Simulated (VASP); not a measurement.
A run of VASP 6.6.1 is set up as follows.

Contents of INCAR:

```
PREC = Accurate
ENCUT = 520
EDIFF = 1E-6
ISMEAR = -1
SIGMA = 0.01
LREAL = Auto
LASPH = True
NELM = 150
ALGO = Normal
ISIF = 2
LWAVE = False
LCHARG = True
ISPIN = 2
MAGMOM = 0 0 0 0.5 0.5 0.5 0 0 0 0 0 0 0.5 0 0 0 0 0 0 0 0 0 0 0 0 0 0 0 0 0 0 0 0 0 0
LORBIT = 11
GGA = PE
LELF = True
LVHAR = True
NBANDS = 186
NELECT = 317.0
LUSENCCL = False
```

Contents of KPOINTS:

```
regular mesh
0
Gamma
  3 3 1
```

Contents of POSCAR:

```
Zn18S17
1.0
    5.7180000000      3.3012888392      0.0000000000
   -5.7180000000      3.3012888392      0.0000000000
    0.0000000000      0.0000000000     18.6899900000
Zn S
18 17
Direct
    0.0001186389      0.0000000000     -0.0002292443
    0.3334137317      0.6666380533     -0.0002715093
    0.6667756784      0.3333619467     -0.0002715093
   -0.0194527911      0.0000000000      0.5042213252
    0.3332532280      0.6512279385      0.5033445199
    0.6820252895      0.3487720615      0.5033445199
    0.3337849377      0.3333088482      0.1649927271
    0.6670580595      0.0000000000      0.1648825013
    0.0004760894      0.6666911518      0.1649927271
    0.3336142165      1.0000000000      0.6695878893
    0.6655824119      0.6659507300      0.6689051102
   -0.0003683181      0.3340492700      0.6689051102
    0.3343089285      1.0000000000      0.3239868212
    0.6675771043      0.6668587523      0.3306934418
    0.0007183520      0.3331412477      0.3306934418
    0.3331080306      0.3335743620      0.8344706484
    0.6667064993      0.0000000000      0.8344723095
   -0.0004663314      0.6664256380      0.8344706484
    0.0003292592      0.0000000000      0.1259959114
    0.3337067318      0.6664634817      0.1259675415
    0.6672432500      0.3335365183      0.1259675415
    0.0018914379      0.0000000000      0.6254119759
    0.3329649695      0.6691211538      0.6248721885
    0.6638438157      0.3308788462      0.6248721885
    0.3341604727      0.3336882159      0.2928735394
    0.6679043666      0.0000000000      0.2927166074
    0.0004722569      0.6663117841      0.2928735394
    0.3330590217      1.0000000000      0.7923982047
    0.6664554794      0.6666828339      0.7920249549
   -0.0002273545      0.3333171661      0.7920249549
    0.6663702228      0.6663560549      0.4561978594
    0.0000141680      0.3336439451      0.4561978594
    0.3333875812      0.3333782485      0.9588312741
    0.6668478997      0.0000000000      0.9588416559
    0.0000093327      0.6666217515      0.9588312741
```

Potentials or basis: VASP PAW PBE potentials, release 64 (Zn, S).

The run is started by

```console
$ cat potpaw_PBE.64/Zn/POTCAR potpaw_PBE.64/S/POTCAR > POTCAR
$ mpirun -np 1 vasp_std > vasp.out
```

Task: Predict the net moment.

Result: 0.78 μB per cell.

Task: Estimate the largest force.

Result: 0.031 eV/Å.

Forces on the atoms (eV/Å):
```
Zn   0.000  0.000 -0.004
Zn  -0.001  0.000 -0.004
Zn   0.000 -0.001 -0.004
Zn   0.019  0.011 -0.008
Zn  -0.023  0.020  0.003
Zn   0.006 -0.030  0.003
Zn   0.004 -0.001 -0.005
Zn  -0.006 -0.003 -0.006
Zn   0.001  0.004 -0.005
Zn  -0.009 -0.005  0.001
Zn  -0.001  0.011 -0.014
Zn   0.009 -0.006 -0.014
Zn   0.001  0.001  0.001
Zn   0.000 -0.004  0.010
Zn  -0.003  0.001  0.010
Zn   0.002  0.002 -0.006
Zn  -0.005 -0.003 -0.006
Zn   0.003  0.001 -0.006
S    0.004  0.002  0.003
S   -0.004  0.003  0.005
S    0.001 -0.005  0.005
S    0.004  0.003  0.024
S   -0.002 -0.001  0.030
S   -0.002 -0.001  0.030
S    0.002  0.002 -0.021
S   -0.004 -0.002 -0.018
S    0.002  0.001 -0.021
S    0.007  0.004  0.020
S    0.001 -0.008  0.003
S   -0.007  0.005  0.003
S   -0.002  0.002 -0.021
S    0.001 -0.002 -0.021
S    0.003 -0.002  0.011
S   -0.002 -0.001  0.011
S   -0.001  0.004  0.011
```

Caveat: the k points lie up to 0.37 Å⁻¹ apart; the cell carries a net charge on a neutralising background, which shifts energy and pressure; the cell differs from its parent crystal (atoms taken out, then relaxed in part).

Cost: the PBE single point behind this (35 atoms in its input) took 6.6 min on one NVIDIA H100 GPU, with one MPI rank of AMD EPYC 7R13 (Zen 3). The host and GPU were shared with other jobs, which can slow a run.
